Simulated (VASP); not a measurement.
# MoS2 (P-3m1) in VASP: notebook

Runs on MoS2. Level: PBE+D3(BJ). Tasks: single point.

Everything below comes from runs of VASP 6.6.1. Logs are shortened: lines on timing, memory, paths and dates and some standing lists are left out, and cuts for length are marked.

## 1. The cell of the first run

It takes space group P-3m1 (No. 164, trigonal). Conventional cell: a = 3.134 Å, b = 3.134 Å, c = 17.614 Å, α = 90.00°, β = 90.00°, γ = 120.00°. Mo (site symmetry 3m) has 6 S at 2.42 Å and 6 Mo at 3.13 Å within 3.2 Å. Within 3.2 Å of Mo (site symmetry -3m) lie 6 S at 2.42 Å and 6 Mo at 3.13 Å. S (site symmetry 3m) has 3 Mo at 2.42 Å and 9 S at 3.09 to 3.13 Å within 3.2 Å. S (site symmetry 3m) has 3 Mo at 2.42 Å and 9 S at 3.13 to 3.29 Å within 3.3 Å. Within 3.3 Å of S (site symmetry 3m) lie 3 Mo at 2.42 Å and 9 S at 3.13 to 3.29 Å.

## 2. Single point, PBE+D3(BJ)

Contents of INCAR:

```
SYSTEM = MoS2
ALGO     = Normal         ! electronic algorithm
EDIFF    = 1E-6           ! SCF threshold, eV
ENCUT    = 500            ! plane-wave cutoff, eV
GGA      = PE             ! functional
GGA_COMPAT= .False.      
ISIF     = 2              ! what is computed and relaxed
ISMEAR   = 0              ! smearing method
IVDW     = 12             ! dispersion correction
LASPH    = .True.         ! aspherical terms in the spheres
LCHARG   = .False.        ! write CHGCAR
LREAL    = .False.        ! projectors in reciprocal space
LWAVE    = .False.        ! write WAVECAR
NBANDS   = 49             ! bands
NELM     = 120            ! most SCF steps
PREC     = Accurate       ! precision mode
SIGMA    = 0.15           ! smearing width, eV
```

Contents of KPOINTS:

```
k-points
0
Gamma
  14 14 3
  0 0 0
```

Contents of POSCAR:

```
MoS2
1.0
   -3.1342106946      0.0000000000      0.0000000000
   -1.5671053473     -2.7143060823      0.0000000000
    0.0000000000      0.0000000000     17.6135570258
Mo S
3 6
Direct
    0.6666666667      0.6666666667      0.1690491719
    1.0000000000      0.0000000000      0.8451782468
    0.3333333333      0.3333333333      0.5071137094
    0.6666666667      0.6666666667      0.9361604962
    0.0000000000      1.0000000000      0.5980959587
    0.3333333333      0.3333333333      0.2600314213
    0.6666666667      0.6666666667      0.4161314601
    1.0000000000      0.0000000000      0.0780669226
    0.3333333333      0.3333333333      0.7541959975
```

Potentials or basis: VASP PAW PBE potentials, release 64 (Mo_sv, S).

On the command line:

```
$ cat potpaw_PBE.64/Mo_sv/POTCAR potpaw_PBE.64/S/POTCAR > POTCAR
$ mpirun -np 1 vasp_std > vasp.out
```

OUTCAR:

```text
SYSTEM = MoS2
   EDIFF = 1E-6
   ENCUT = 500
   GGA = PE
   ISIF = 2
   ISMEAR = 0
   IVDW = 12
   LASPH = .True.
   LREAL = .False.
   NELM = 120
   PREC = Accurate
 IVDW          = 12

 ion  position               nearest neighbor table
   1  0.667  0.667  0.169-   8 2.42   8 2.42   8 2.42   6 2.42   6 2.42   6 2.42
   2  0.000  0.000  0.845-   9 2.42   9 2.42   9 2.42   4 2.42   4 2.42   4 2.42
   3  0.333  0.333  0.507-   7 2.42   5 2.42   7 2.42   5 2.42   5 2.42   7 2.42
   4  0.667  0.667  0.936-   2 2.42   2 2.42   2 2.42
   5  0.000  0.000  0.598-   3 2.42   3 2.42   3 2.42
   6  0.333  0.333  0.260-   1 2.42   1 2.42   1 2.42
   7  0.667  0.667  0.416-   3 2.42   3 2.42   3 2.42
   8  0.000  0.000  0.078-   1 2.42   1 2.42   1 2.42
   9  0.333  0.333  0.754-   2 2.42   2 2.42   2 2.42

  LATTYP: Found a hexagonal cell.
 ALAT       =     3.1342106946
 C/A-ratio  =     5.6197744001

  Lattice vectors:

 A1 = (   1.5671053473,   2.7143060823,   0.0000000000)
 A2 = (  -3.1342106946,   0.0000000000,   0.0000000000)
 A3 = (   0.0000000000,   0.0000000000,  17.6135570258)

Analysis of symmetry for initial positions (statically):
=====================================================================
 Subroutine PRICEL returns:
 Original cell was already a primitive cell.

 Routine SETGRP: Setting up the symmetry group for a
 hexagonal supercell.

 Subroutine GETGRP returns: Found 12 space group operations
 (whereof  6 operations were pure point group operations)
 out of a pool of 24 trial point group operations.

The static configuration has the point symmetry C_3v.
 The point group associated with its full space group is D_3d.

Analysis of symmetry for dynamics (positions and initial velocities):
=====================================================================
 Subroutine PRICEL returns:
 Original cell was already a primitive cell.

 Routine SETGRP: Setting up the symmetry group for a
 hexagonal supercell.

 Subroutine GETGRP returns: Found 12 space group operations
 (whereof  6 operations were pure point group operations)
 out of a pool of 24 trial point group operations.

The dynamic configuration has the point symmetry C_3v.
 The point group associated with its full space group is D_3d.
[... 107 lines left out ...]
   ISPIN  =      1    spin polarized calculation?
   LNONCOLLINEAR =      F non collinear calculations
   LSORBIT =      F    spin-orbit coupling
   LASPH  =      T    aspherical Exc in radial PAW
   ENCUT  =  500.0 eV  36.75 Ry    6.06 a.u.   5.71  5.71 32.11*2*pi/ulx,y,z
   NELM   =    120;   NELMIN=  2; NELMDL= -5     # of ELM steps
   EDIFF  = 0.1E-05   stopping-criterion for ELM
   LREAL  =      F    real-space projection
[... 7 lines left out ...]
   TEBEG  =    0.0;   TEEND  =   0.0 temperature during run
   PSTRESS=    0.0 pullay stress
   NELECT =      78.0000    total number of electrons
   NUPDOWN=      -1.0000    fix difference up-down
   EMIN   =  10.00;   EMAX   =-10.00  energy-range for DOS
   EFERMI =   0.00;   METHOD = LEGACY
   ISMEAR =     0;   SIGMA  =   0.15  broadening in eV -4-tet -1-fermi 0-gaus
   EFERMI_NEDOS =   21; number of points for ismear=-14 and -15
   IALGO  =     38    algorithm
   IMIX   =      4    mixing-type and parameters
     AMIX     =   0.40;   BMIX     =  1.00
     AMIX_MAG =   1.60;   BMIX_MAG =  1.00
  volume/ion in A,a.u.               =      16.65       112.35
  Fermi-wavevector in a.u.,A,eV,Ry     =   1.316927  2.488631 23.596536  1.734296
  Thomas-Fermi vector in A             =   2.447004
   LORBIT       =      0    0 simple, 1 ext, 2 COOP (PROOUT), +10 PAW based schemes
   GGA     = PE    functional components
   LHFCALC =     F    Hartree Fock is set to
   AEXX    =    0.0000 exact exchange contribution
   IVDW    =    12    specifies the selected vdW correction
   LEPSILON=     F    determine dielectric tensor
   LRPA    =     F    only Hartree local field effects (RPA)
 non-spin polarized calculation
 Gauss-broadening in eV      SIGMA  =   0.15
  energy-cutoff  :      500.00
  volume of cell :      149.84
 maximum number of plane-waves:      3820
   NGX = 11   NGY = 11   NGZ = 65

 number of electron      78.0000001 magnetization

 Free energy of the ion-electron system (eV)
  ---------------------------------------------------
  ext. energy  EPLUGINS =         0.00000000
  ---------------------------------------------------
  free energy    TOTEN  =       -62.76508603 eV

  energy without entropy =      -62.73798672  energy(sigma->0) =      -62.75153638

 E-fermi :   8.5669     XC(G=0): -11.3135

 val. band max:        8.5450376874   @ k =   0.0000   0.0000   0.3333
 cond. band min:       8.5735611023   @ k =   0.4286   0.2143   0.0000
 fundamental gap:      0.0285234149
 Fermi energy:         8.5669083808

 k-point     1 :       0.0000    0.0000    0.0000
  band No.  band energies     occupation
      1     -53.1182      2.00000
      2     -53.0802      2.00000
      3     -53.0802      2.00000
      4     -27.2121      2.00000
      5     -27.1770      2.00000
      6     -27.1768      2.00000
[... 1237 lines left out ...]
     48      11.9214      0.00000
     49      12.0060      0.00000

 [... further k-points ...]

------------------------ aborting loop because EDIFF is reached ----------------------------------------

 Edisp (eV)   -4.11150

 E8    (eV) :    -1.6598

  FORCE on cell =-STRESS in cart. coord.  units (eV):
  Direction    XX          YY          ZZ          XY          YZ          ZX
  --------------------------------------------------------------------------------------
  -------------------------------------------------------------------------------------
  Total      -0.05817    -0.05817     0.72005     0.00000     0.00000     0.00000
  in kB      -0.62200    -0.62200     7.69907     0.00000     0.00000     0.00000
  external pressure =        2.15 kB  Pullay stress =        0.00 kB

 VOLUME and BASIS-vectors are now :
 -----------------------------------------------------------------------------
  energy-cutoff  :      500.00
  volume of cell :      149.84
      direct lattice vectors                 reciprocal lattice vectors
    -3.134210695  0.000000000  0.000000000    -0.319059597  0.184209144  0.000000000
    -1.567105347 -2.714306082  0.000000000     0.000000000 -0.368418288  0.000000000
     0.000000000  0.000000000 17.613557026     0.000000000  0.000000000  0.056774449

 POSITION                                       TOTAL-FORCE (eV/Angst)
 -----------------------------------------------------------------------------------
     -3.13421     -1.80954      2.97756        -0.000000     -0.000000      0.101758
      0.00000      0.00000     14.88660         0.000000      0.000000     -0.101758
     -1.56711     -0.90477      8.93208        -0.000000     -0.000000      0.000000
     -3.13421     -1.80954     16.48912        -0.000000     -0.000000     -0.206808
      0.00000      0.00000     10.53460         0.000000     -0.000000     -0.030167
     -1.56711     -0.90477      4.58008         0.000000      0.000000     -0.051810
     -3.13421     -1.80954      7.32956         0.000000      0.000000      0.030167
      0.00000      0.00000      1.37504         0.000000      0.000000      0.206808
     -1.56711     -0.90477     13.28407        -0.000000      0.000000      0.051810
 -----------------------------------------------------------------------------------
    total drift:                                0.000000      0.000000     -0.000010

  FREE ENERGIE OF THE ION-ELECTRON SYSTEM (eV)
  ---------------------------------------------------
  free  energy   TOTEN  =       -66.8765843842 eV

  energy  without entropy=      -66.8494850694  energy(sigma->0) =      -66.86303473
```

OSZICAR:

```text
N       E                     dE             d eps       ncg     rms          rms(c)
DAV:   1     0.698935950181E+03    0.69894E+03   -0.42891E+04  6768   0.148E+03
DAV:   2    -0.273814036950E+02   -0.72632E+03   -0.70270E+03  7571   0.393E+02
DAV:   3    -0.662531081095E+02   -0.38872E+02   -0.37639E+02  7790   0.819E+01
DAV:   4    -0.672219823150E+02   -0.96887E+00   -0.95877E+00  7580   0.126E+01
DAV:   5    -0.672476001566E+02   -0.25618E-01   -0.25554E-01  8147   0.192E+00    0.411E+01
DAV:   6    -0.645510039117E+02    0.26966E+01   -0.28197E+01  6815   0.255E+01    0.180E+01
DAV:   7    -0.640958349077E+02    0.45517E+00   -0.19036E+01  7081   0.205E+01    0.114E+01
DAV:   8    -0.627543983449E+02    0.13414E+01   -0.39998E+00  7078   0.962E+00    0.453E+00
DAV:   9    -0.628241286179E+02   -0.69730E-01   -0.59956E-01  7809   0.330E+00    0.196E+00
DAV:  10    -0.627929241665E+02    0.31204E-01   -0.37022E-01  7912   0.279E+00    0.135E+00
DAV:  11    -0.627644357117E+02    0.28488E-01   -0.16690E-01  7758   0.171E+00    0.461E-01
DAV:  12    -0.627652995938E+02   -0.86388E-03   -0.13406E-02  7605   0.477E-01    0.352E-01
DAV:  13    -0.627651955899E+02    0.10400E-03   -0.19549E-03  7578   0.198E-01    0.222E-01
DAV:  14    -0.627650742397E+02    0.12135E-03   -0.63152E-04  7527   0.120E-01    0.769E-02
DAV:  15    -0.627650821798E+02   -0.79401E-05   -0.73458E-05  7178   0.315E-02    0.379E-02
DAV:  16    -0.627650852309E+02   -0.30510E-05   -0.83219E-06  6975   0.122E-02    0.348E-02
DAV:  17    -0.627650860343E+02   -0.80348E-06   -0.45213E-06  6766   0.101E-02
   1 F= -.66876584E+02 E0= -.66863035E+02  d E =-.270993E-01
```

stdout:

```text
POSCAR found type information on POSCAR MoS
 POSCAR found :  2 types and       9 ions
 scaLAPACK will be used
 LDA part: xc-table for (Slater+PW92), standard interpolation
 POSCAR, INCAR and KPOINTS ok, starting setup
 FFT: planning ... GRIDC
 FFT: planning ... GRID_SOFT
 FFT: planning ... GRID
 WAVECAR not read
 entering main loop
```

It took 10 min on 1 thread of Oxide Virtual Turin-like, shared host; peak memory 0.43 GiB.

What came out:

- Free energy: -66.8766 eV
- Pressure: 0.2 GPa
- Largest force: 0.207 eV/Å
- Band gap on the k mesh: zero (bands 39 and 40 overlap by 0.50 eV)
- Dispersion energy per atom: -0.457 eV

Forces in eV/Å, atoms in the order of the input:
```
Mo   0.000  0.000  0.102
Mo   0.000  0.000 -0.102
Mo   0.000  0.000  0.000
S    0.000  0.000 -0.207
S    0.000  0.000 -0.030
S    0.000  0.000 -0.052
S    0.000  0.000  0.030
S    0.000  0.000  0.207
S    0.000  0.000  0.052
```

Levels at points of the mesh, in eV from the Fermi level:
```
           k point  band 37  band 38  band 39  band 40  band 41  band 42
(0.00, 0.00, 0.00)    -0.75    -0.23    -0.13    -0.13    -0.08    -0.08
(0.50, 0.00, 0.00)    -1.74    -1.40    -1.31     1.37     1.41     1.41
```

[end of part 1 of 2]

The gap in the log of VASP goes by the Fermi energy; the results here count the filled bands.